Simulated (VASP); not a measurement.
# CoSn (P6/mmm) in VASP: further runs

CoSn is run at these levels: PBEsol; tasks: single point.

Everything below comes from runs of VASP 6.6.1. Logs are shortened: lines on timing, memory, paths and dates and some standing lists are left out, and cuts for length are marked.

### Step 1. The cell of the first run

The structure is hexagonal, space group P6/mmm (No. 191). The conventional cell has a = 5.220 Å, b = 5.220 Å, c = 4.168 Å, α = 90.00°, β = 90.00°, γ = 120.00°. Co (site symmetry mmm) has 6 Sn at 2.57 to 2.61 Å and 4 Co at 2.61 Å within 3.4 Å. Within 3.4 Å of Sn (site symmetry -6m2) lie 6 Co at 2.57 Å and 3 Sn at 3.01 Å. Within 3.4 Å of Sn (site symmetry 6/mmm) lie 6 Co at 2.61 Å.

### Step 2. Single point, PBEsol

INCAR

```
SYSTEM = CoSn
ALGO = Fast
EDIFF = 1E-7
ENCUT = 520
GGA = PS
ISIF = 2
ISMEAR = 0
LASPH = .True.
LCHARG = .True.
LELF = .True.
LREAL = .False.
LVHAR = .True.
LWAVE = .False.
NBANDS = 44
NELM = 80
PREC = Accurate
SIGMA = 0.1
```

KPOINTS

```
k-points
0
Gamma
  12 12 8
  0 0 0
```

POSCAR

```
CoSn
1.0
    5.2197158249      0.0000000000      0.0000000000
   -2.6098579124      4.5204065049      0.0000000000
    0.0000000000      0.0000000000      4.1684718843
Co Sn
3 3
Direct
    0.0000000000      0.5000000000      0.0000000000
    0.5000000000      0.5000000000      0.0000000000
    0.5000000000      0.0000000000      0.0000000000
    0.6666666667      0.3333333333      0.5000000000
    0.3333333333      0.6666666667      0.5000000000
    0.0000000000      0.0000000000      0.0000000000
```

Potentials or basis: VASP PAW PBE potentials, release 64 (Co, Sn_d).

Run with:

```bash
$ cat potpaw_PBE.64/Co/POTCAR potpaw_PBE.64/Sn_d/POTCAR > POTCAR
$ mpirun -np 1 vasp_std > vasp.out
```

OUTCAR:

```text
SYSTEM = CoSn
   EDIFF = 1E-7
   ENCUT = 520
   GGA = PS
   ISIF = 2
   ISMEAR = 0
   LASPH = .True.
   LREAL = .False.
   NELM = 80
   PREC = Accurate

 ion  position               nearest neighbor table
   1  0.000  0.500  0.000-   4 2.57   5 2.57   4 2.57   5 2.57   6 2.61   6 2.61   2 2.61   2 2.61
                             3 2.61   3 2.61
   2  0.500  0.500  0.000-   4 2.57   5 2.57   4 2.57   5 2.57   3 2.61   3 2.61   1 2.61   1 2.61
                             6 2.61   6 2.61
   3  0.500  0.000  0.000-   4 2.57   5 2.57   4 2.57   5 2.57   2 2.61   2 2.61   6 2.61   6 2.61
                             1 2.61   1 2.61
   4  0.667  0.333  0.500-   3 2.57   3 2.57   1 2.57   1 2.57   2 2.57   2 2.57   5 3.01   5 3.01
                             5 3.01   6 3.66   6 3.66   6 3.66   6 3.66   6 3.66   6 3.66
   5  0.333  0.667  0.500-   3 2.57   3 2.57   1 2.57   1 2.57   2 2.57   2 2.57   4 3.01   4 3.01
                             4 3.01   6 3.66   6 3.66   6 3.66   6 3.66   6 3.66   6 3.66
   6  0.000  0.000  0.000-   1 2.61   1 2.61   3 2.61   3 2.61   2 2.61   2 2.61   5 3.66   4 3.66
                             5 3.66   4 3.66   4 3.66   4 3.66   5 3.66   5 3.66   4 3.66   5 3.66

  LATTYP: Found a hexagonal cell.
 ALAT       =     5.2197158249
 C/A-ratio  =     0.7986013078

  Lattice vectors:

 A1 = (   5.2197158249,   0.0000000000,   0.0000000000)
 A2 = (  -2.6098579124,   4.5204065049,   0.0000000000)
 A3 = (   0.0000000000,   0.0000000000,   4.1684718843)

Analysis of symmetry for initial positions (statically):
=====================================================================
 Subroutine PRICEL returns:
 Original cell was already a primitive cell.

 Routine SETGRP: Setting up the symmetry group for a
 hexagonal supercell.

 Subroutine GETGRP returns: Found 24 space group operations
 (whereof 24 operations were pure point group operations)
 out of a pool of 24 trial point group operations.

The static configuration has the point symmetry D_6h.

Analysis of symmetry for dynamics (positions and initial velocities):
=====================================================================
 Subroutine PRICEL returns:
 Original cell was already a primitive cell.

 Routine SETGRP: Setting up the symmetry group for a
 hexagonal supercell.

 Subroutine GETGRP returns: Found 24 space group operations
 (whereof 24 operations were pure point group operations)
 out of a pool of 24 trial point group operations.

The dynamic configuration has the point symmetry D_6h.

 Subroutine INISYM returns: Found 24 space group operations
 (whereof 24 operations are pure point group operations),
 and found     1 'primitive' translations

----------------------------------------------------------------------------------------

                                     Primitive cell

  volume of cell :      98.3561

  direct lattice vectors                    reciprocal lattice vectors
     5.219715825  0.000000000  0.000000000     0.191581311  0.110609521  0.000000000
    -2.609857912  4.520406505  0.000000000     0.000000000  0.221219043  0.000000000
     0.000000000  0.000000000  4.168471884     0.000000000  0.000000000  0.239896064

  length of vectors
     5.219715825  5.219715825  4.168471884     0.221219043  0.221219043  0.239896064

  position of ions in fractional coordinates (direct lattice)
     0.000000000  0.500000000  0.000000000
     0.500000000  0.500000000  0.000000000
     0.500000000  0.000000000  0.000000000
     0.666666667  0.333333333  0.500000000
     0.333333333  0.666666667  0.500000000
     0.000000000  0.000000000  0.000000000

  ion indices of the primitive-cell ions
   primitive index   ion index
                 1           1
                 2           2
                 3           3
                 4           4
                 5           5
                 6           6

----------------------------------------------------------------------------------------

 KPOINTS: k-points

Automatic generation of k-mesh.
 Grid dimensions read from file:
 generate k-points for:   12   12    8

 Generating k-lattice:

  Cartesian coordinates                     Fractional coordinates (reciprocal lattice)
     0.015965109  0.009217460  0.000000000     0.083333333  0.000000000  0.000000000
     0.000000000  0.018434920  0.000000000     0.000000000  0.083333333  0.000000000
     0.000000000  0.000000000  0.029987008     0.000000000  0.000000000  0.125000000

  Length of vectors
     0.018434920  0.018434920  0.029987008

  Shift w.r.t. Gamma in fractional coordinates (k-lattice)
     0.000000000  0.000000000  0.000000000

 Subroutine IBZKPT returns following result:
 ===========================================

 Found     95 irreducible k-points:

 Following reciprocal coordinates:
            Coordinates               Weight
  0.000000  0.000000  0.000000      1.000000
  0.083333  0.000000  0.000000      6.000000
  0.166667 -0.000000  0.000000      6.000000
  0.250000 -0.000000  0.000000      6.000000
  0.333333 -0.000000  0.000000      6.000000
  0.416667 -0.000000  0.000000      6.000000
[... 16 lines left out ...]
  0.250000 -0.000000  0.125000     12.000000
  0.333333 -0.000000  0.125000     12.000000
 [... further k-points ...]
   k-points           NKPTS =     95   k-points in BZ     NKDIM =     95   number of bands    NBANDS=     44
   number of dos      NEDOS =    301   number of ions     NIONS =      6
   total plane-waves  NPLWV =  51200
   dimension x,y,z NGX =    40 NGY =   40 NGZ =   32
   dimension x,y,z NGXF=    80 NGYF=   80 NGZF=   64
   ions per type =               3   3
   NGX,Y,Z   is equivalent  to a cutoff of  12.74, 12.74, 12.76 a.u.
   NGXF,Y,Z  is equivalent  to a cutoff of  25.48, 25.48, 25.52 a.u.
 SYSTEM =  CoSn
   PREC   = accura    normal or accurate (medium, high low for compatibility)
   ISTART =      0    job   : 0-new  1-cont  2-samecut
   ICHARG =      2    charge: 1-file 2-atom 10-const
   ISPIN  =      1    spin polarized calculation?
   LNONCOLLINEAR =      F non collinear calculations
   LSORBIT =      F    spin-orbit coupling
   LASPH  =      T    aspherical Exc in radial PAW
   ENCUT  =  520.0 eV  38.22 Ry    6.18 a.u.   9.71  9.71  7.75*2*pi/ulx,y,z
   NELM   =     80;   NELMIN=  2; NELMDL= -5     # of ELM steps
   EDIFF  = 0.1E-06   stopping-criterion for ELM
   LREAL  =      F    real-space projection
   EDIFFG = 0.1E-05   stopping-criterion for IOM
   NSW    =      0    number of steps for IOM
   IBRION =     -1    ionic relax: 0-MD 1-quasi-New 2-CG
   NFREE  =      0    steps in history (QN), initial steepest desc. (CG)
   ISIF   =      2    stress and relaxation
   ISYM   =      2    0-nonsym 1-usesym 2-fastsym
   POTIM  = 0.5000    time-step for ionic-motion
   TEBEG  =    0.0;   TEEND  =   0.0 temperature during run
   PSTRESS=    0.0 pullay stress
   NELECT =      69.0000    total number of electrons
   NUPDOWN=      -1.0000    fix difference up-down
   EMIN   =  10.00;   EMAX   =-10.00  energy-range for DOS
   EFERMI =   0.00;   METHOD = LEGACY
   ISMEAR =     0;   SIGMA  =   0.10  broadening in eV -4-tet -1-fermi 0-gaus
   EFERMI_NEDOS =   21; number of points for ismear=-14 and -15
   IALGO  =     68    algorithm
   IMIX   =      4    mixing-type and parameters
     AMIX     =   0.40;   BMIX     =  1.00
     AMIX_MAG =   1.60;   BMIX_MAG =  1.00
  volume/ion in A,a.u.               =      16.39       110.62
  Fermi-wavevector in a.u.,A,eV,Ry     =   1.454646  2.748883 28.789877  2.115996
  Thomas-Fermi vector in A             =   2.571773
   LORBIT       =      0    0 simple, 1 ext, 2 COOP (PROOUT), +10 PAW based schemes
   GGA     = PS    functional components
   LHFCALC =     F    Hartree Fock is set to
   AEXX    =    0.0000 exact exchange contribution
   IVDW    =     0    specifies the selected vdW correction
   LEPSILON=     F    determine dielectric tensor
   LRPA    =     F    only Hartree local field effects (RPA)
 non-spin polarized calculation
 RMM-DIIS sequential band-by-band and
 Gauss-broadening in eV      SIGMA  =   0.10
  energy-cutoff  :      520.00
  volume of cell :       98.36
 maximum number of plane-waves:      2674
 NGX is ok and might be reduce to    40
   NGX = 19   NGY = 19   NGZ = 15

 number of electron      68.9999995 magnetization

 Free energy of the ion-electron system (eV)
  ---------------------------------------------------
  ext. energy  EPLUGINS =         0.00000000
  ---------------------------------------------------
  free energy    TOTEN  =       -36.98107764 eV

  energy without entropy =      -36.96883650  energy(sigma->0) =      -36.97495707

 E-fermi :  10.1802     XC(G=0): -12.0951

 val. band max:       10.1678820600   @ k =   0.3333  -0.0000   0.1250
 cond. band min:      10.1949069332   @ k =   0.0833   0.0833   0.5000
 fundamental gap:      0.0270248731
 Fermi energy:        10.1801522216

 k-point     1 :       0.0000    0.0000    0.0000
  band No.  band energies     occupation
      1     -11.2012      2.00000
      2     -11.0863      2.00000
      3     -11.0863      2.00000
      4     -11.0858      2.00000
      5     -11.0858      2.00000
      6     -10.9992      2.00000
[... 36 lines left out ...]
     43      16.3380      0.00000
     44      16.9066      0.00000

 k-point     2 :       0.0833    0.0000    0.0000
  band No.  band energies     occupation
      1     -11.2004      2.00000
      2     -11.0931      2.00000
      3     -11.0902      2.00000
      4     -11.0869      2.00000
      5     -11.0861      2.00000
      6     -11.0052      2.00000
[... 36 lines left out ...]
     43      16.1748      0.00000
     44      16.2031      0.00000

 k-point     3 :       0.1667   -0.0000    0.0000
  band No.  band energies     occupation
      1     -11.1984      2.00000
      2     -11.1090      2.00000
      3     -11.1010      2.00000
      4     -11.0898      2.00000
      5     -11.0863      2.00000
      6     -11.0133      2.00000
[... 976 lines left out ...]
     43      15.1177      0.00000
     44      17.0260      0.00000

 k-point    24 :       0.3333   -0.0000    0.1250
  band No.  band energies     occupation
      1     -11.1909      2.00000
      2     -11.1444      2.00000
      3     -11.1301      2.00000
      4     -11.0926      2.00000
      5     -11.0807      2.00000
      6     -11.0159      2.00000
[... 36 lines left out ...]
     43      15.1287      0.00000
     44      16.9473      0.00000

 [... further k-points ...]
[... 5 lines left out ...]
  --------------------------------------------------------------------------------------
  -------------------------------------------------------------------------------------
  Total       -0.0296894     -0.0296894     -0.0894137     -0.0000000      0.0000000     -0.0000000
  in kB       -0.4836274     -0.4836274     -1.4565093     -0.0000000      0.0000000     -0.0000000
  external PRESSURE =      -0.8079214 kB  Pullay stress =       0.0000000 kB

 VOLUME and BASIS-vectors are now :
 -----------------------------------------------------------------------------
  energy-cutoff  :      520.00
  volume of cell :       98.36
      direct lattice vectors                 reciprocal lattice vectors
     5.219715825  0.000000000  0.000000000     0.191581311  0.110609521  0.000000000
    -2.609857912  4.520406505  0.000000000     0.000000000  0.221219043  0.000000000
     0.000000000  0.000000000  4.168471884     0.000000000  0.000000000  0.239896064

 POSITION                                       TOTAL-FORCE (eV/Angst)
 -----------------------------------------------------------------------------------
     -1.30493      2.26020      0.00000        -0.000000      0.000000      0.000000
      1.30493      2.26020      0.00000        -0.000000      0.000000      0.000000
      2.60986      0.00000      0.00000        -0.000000      0.000000      0.000000
      2.60986      1.50680      2.08424         0.000000     -0.000000      0.000000
     -0.00000      3.01360      2.08424        -0.000000      0.000000      0.000000
      0.00000      0.00000      0.00000        -0.000000      0.000000      0.000000
 -----------------------------------------------------------------------------------
    total drift:                               -0.000000      0.000000     -0.000000

  FREE ENERGIE OF THE ION-ELECTRON SYSTEM (eV)
  ---------------------------------------------------
  free  energy   TOTEN  =       -36.9810776391 eV

  energy  without entropy=      -36.9688365027  energy(sigma->0) =      -36.97495707
```

Run time: 14 min. Hardware: 1 thread of Intel Xeon 8259CL, shared host; peak memory 0.45 GiB.

Results:

| Quantity | Value |
| --- | --- |
| Free energy | -36.9811 eV |
| Pressure | -0.1 GPa |
| Band gap on the k mesh | zero (an odd number of electrons rules out a gap without spin polarisation) |

Levels at points of the mesh, in eV from the Fermi level:
```csv
k point,band 30,band 31,band 32,band 33,band 34,band 35,band 36,band 37,band 38,band 39
"(0.00, 0.00, 0.00)",-0.44,-0.43,-0.43,-0.40,-0.40,0.54,0.69,1.44,1.44,3.01
"(0.50, 0.00, 0.00)",-0.96,-0.64,-0.42,-0.41,0.76,1.06,1.78,1.87,2.68,3.45
"(0.00, 0.00, 0.50)",-0.96,-0.96,-0.50,-0.49,-0.49,-0.39,-0.39,-0.18,0.54,1.41
"(0.50, 0.00, 0.50)",-1.26,-0.98,-0.70,-0.50,-0.43,-0.40,-0.11,0.45,1.32,4.14
```

Caveat: the PAW data sets were made with another functional, which shifts forces and pressure a little; spin-orbit coupling is left out, which moves the levels of the heavy elements; the run has no spin polarisation. Spin polarisation is off, so any magnetic state and its effect on volume and gap are missing.

### Step 3. Single point, PBEsol

This run uses another cell than the first one, of 16.63 Å³/atom.

INCAR

```
SYSTEM = CoSn
  ALGO = Fast
  EDIFF = 1E-6
  ENCUT = 520
  GGA = PS
  ISIF = 2
  ISMEAR = 0
  LASPH = .True.
  LCHARG = .True.
  LELF = .True.
  LREAL = .False.
  LVHAR = .True.
  LWAVE = .False.
  NBANDS = 44
  NELM = 80
  PREC = Accurate
  SIGMA = 0.1
```

KPOINTS is that of step 2.

POSCAR

```
CoSn
1.0
    5.2460399276      0.0000000000      0.0000000000
   -2.6230199638      4.5432038466      0.0000000000
    0.0000000000      0.0000000000      4.1875903000
Co Sn
3 3
Direct
    0.0000000000      0.5000000000      0.0000000000
    0.5000000000      0.5000000000      0.0000000000
    0.5000000000      0.0000000000      0.0000000000
    0.6666666700      0.3333333300      0.5000000000
    0.3333333300      0.6666666700      0.5000000000
    0.0000000000      0.0000000000      0.0000000000
```

Potentials or basis: VASP PAW PBE potentials, release 64 (Co, Sn_d).

Run with:

```bash
$ cat potpaw_PBE.64/Co/POTCAR potpaw_PBE.64/Sn_d/POTCAR > POTCAR
$ mpirun -np 1 vasp_std > vasp.out
```

Wall time 3.7 min (1 thread of Intel Xeon 6975P-C (Granite Rapids), shared host); peak memory 0.45 GiB.

It converged, with:

| Property | Result |
| --- | --- |
| Free energy | -36.9716 eV |
| Pressure | -2.2 GPa |
| Band gap on the k mesh | zero (an odd number of electrons rules out a gap without spin polarisation) |

Levels at points of the mesh, in eV from the Fermi level:
| k point | band 31 | band 32 | band 33 | band 34 | band 35 | band 36 | band 37 | band 38 |
| --- | --- | --- | --- | --- | --- | --- | --- | --- |
| (0.00, 0.00, 0.00) | -0.43 | -0.43 | -0.40 | -0.40 | 0.52 | 0.66 | 1.41 | 1.41 |
| (0.50, 0.00, 0.00) | -0.63 | -0.42 | -0.41 | 0.74 | 1.04 | 1.73 | 1.85 | 2.60 |
| (0.00, 0.00, 0.50) | -0.95 | -0.49 | -0.49 | -0.49 | -0.38 | -0.38 | -0.17 | 0.52 |
| (0.50, 0.00, 0.50) | -0.96 | -0.69 | -0.49 | -0.42 | -0.40 | -0.11 | 0.44 | 1.29 |

Caveat: the PAW data sets were made with another functional, which shifts forces and pressure a little; spin-orbit coupling is left out, which moves the levels of the heavy elements; the run has no spin polarisation.

[end of part 1 of 2]
